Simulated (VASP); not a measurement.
Write the native input for VASP 6.6.1 that does the following.

```yaml
Task: single point
Functional: PBE
Potentials_or_basis: VASP PAW PBE potentials, release 64 (Be, Sn_d, S)
Cutoff: 600 eV
k_mesh: 3 × 3 × 2
Occupations: gaussian, width 0.15 eV
Spin: no spin polarisation
Dipole_correction: no
Further_INCAR_settings: ALGO = Normal; EDIFF = 1e-06; NBANDS = 33
```

The structure of BeSn2S3 lies in POSCAR:

```
BeSn2S3
1.0
    3.9478890568      0.0000000000      0.0000000000
    0.0000000000      3.9478890568      0.0000000000
    0.0000000000      0.0000000000     11.4418435630
Be Sn S
1 2 3
Direct
    0.0000000000      0.0000000000      0.5000000000
    0.5000000000      0.5000000000      0.0000000000
    0.5000000000      0.5000000000      0.5000000000
    0.0000000000      0.0000000000      0.6600849844
    0.0000000000      0.0000000000      0.3399150156
    0.0000000000      0.0000000000      0.0000000000
```

The cell was generated, and may not be a known phase.

The input as run:

INCAR

```
SYSTEM = BeSn2S3
PREC = Accurate
ENCUT = 600
EDIFF = 1E-6
ISMEAR = 0
SIGMA = 0.15
LREAL = .False.
LASPH = .True.
NELM = 120
ALGO = Normal
ISIF = 2
LWAVE = .False.
LCHARG = .True.
GGA = PE
LELF = .True.
LVHAR = .True.
NBANDS = 33
GGA_COMPAT = .False.
```

KPOINTS

```
Automatic mesh
0
Gamma
  3 3 2
  0 0 0
```

Potentials or basis: VASP PAW PBE potentials, release 64 (Be, Sn_d, S).

Command:

```console
$ cat potpaw_PBE.64/Be/POTCAR potpaw_PBE.64/Sn_d/POTCAR potpaw_PBE.64/S/POTCAR > POTCAR
$ mpirun -np 1 vasp_std > vasp.out
```

Results of the run:

| Property | Result |
| --- | --- |
| Pressure | 0.2 GPa |
| Band gap on the k mesh | 0.40 eV (least direct gap 0.42 eV) |

Caveat: the k points lie up to 0.53 Å⁻¹ apart; semilocal functionals underestimate gaps, and a narrow one can read as zero; spin-orbit coupling is left out, which moves the levels of the heavy elements; this functional lacks dispersion, which binds layers or chains, so the pressure and a relaxed spacing across them are unreliable.

It took 52 s on 1 thread of Intel Xeon 8481C, with other jobs on the host, peak memory 0.31 GiB.
